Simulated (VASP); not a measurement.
Si4BW:

```
CELL_PARAMETERS angstrom
2.77085 0.00000 0.00000
-0.01149 5.62637 0.00000
-0.07908 -0.08934 11.21354
ATOMIC_POSITIONS crystal
Si 0.00690 0.16355 0.82126
Si 0.99578 0.15821 0.32563
Si 0.00022 0.83442 0.68285
Si 0.00592 0.84972 0.17265
Si 0.00924 0.36610 0.57786
Si 0.00421 0.34786 0.07497
Si 0.99912 0.62144 0.92945
Si 0.99371 0.66150 0.41732
B 0.98451 0.49834 0.75178
B 0.00137 0.50257 0.24558
W 0.50031 0.00660 0.50743
W 0.49869 0.98968 0.99323
```

```yaml
Program: VASP 6.6.1
Task: relaxation of cell and atoms
Functional: PBE
Potentials_or_basis: VASP PAW PBE potentials, release 64 (Si, B, W_sv)
Cutoff: 600 eV
k_mesh: 6 × 4 × 2
Occupations: gaussian, width 0.1 eV
Spin: no spin polarisation
```

At the start: pressure -1.5 GPa; volume 14.57 Å³/atom.

How do energy, volume and symmetry change on relaxing?

Over 16 steps the energy falls by 30.4 meV/atom and the volume is 14.37 Å³/atom (-1.3 %); space group P1 (No. 1, to 0.1 Å) before, P4/m (No. 83, to 0.1 Å).

The path:
| step | energy change (eV) | largest force (eV/Å) | pressure (GPa) | volume (Å³) |
| --- | --- | --- | --- | --- |
| 1 | 0.0000 | 1.4597 | -1.53 | 174.82 |
| 2 | -0.2273 | 0.5119 | 1.18 | 171.27 |
| 3 | -0.2328 | 0.5703 | 1.83 | 170.59 |
| 4 | -0.2979 | 0.5349 | -0.95 | 173.44 |
| 5 | -0.2982 | 0.5345 | -0.78 | 173.24 |
| 6 | -0.3366 | 0.2752 | 0.07 | 172.33 |
| 7 | -0.3411 | 0.3027 | 0.49 | 171.91 |
| 8 | -0.3536 | 0.1989 | -0.38 | 172.81 |
| 9 | -0.3546 | 0.1987 | -0.70 | 173.15 |
| 10 | -0.3615 | 0.1425 | 0.23 | 172.19 |
| 11 | -0.3615 | 0.1411 | 0.20 | 172.23 |
| 12 | -0.3636 | 0.0635 | -0.03 | 172.48 |
| 13 | -0.3639 | 0.0606 | -0.14 | 172.62 |
| 14 | -0.3648 | 0.0531 | 0.06 | 172.40 |
| 15 | -0.3648 | 0.0532 | 0.08 | 172.37 |
| 16 | -0.3653 | 0.0201 | -0.02 | 172.49 |

Final structure:
```
Si B W
1.0
     2.67455    0.00257    0.00930
    -0.00577    5.67833    0.02231
    -0.03929   -0.04660   11.35722
Si B W
8 2 2
Direct
  0.00012 0.15364 0.82159
  0.99987 0.15465 0.32142
  0.99932 0.84594 0.67831
  0.00068 0.84594 0.17870
  0.99936 0.35732 0.57699
  0.00087 0.35662 0.07701
  0.99992 0.64272 0.92289
  0.99953 0.64330 0.42308
  0.00012 0.49958 0.75000
  0.00029 0.50039 0.25001
  0.49970 0.00042 0.49992
  0.50022 0.99949 0.00007
```

Caveat: the k points lie up to 0.39 Å⁻¹ apart in the final cell, too coarse for converged energies and pressures of a metal.

Time and hardware: the PBE cell relaxation behind this (12 atoms in its input) took 42 min of wall time on one MPI rank of Intel Xeon Platinum 8259CL (Skylake/Cascade Lake). The command was `mpirun -np 1 vasp_std > vasp.out`. The host was shared with other jobs, which can slow a run.
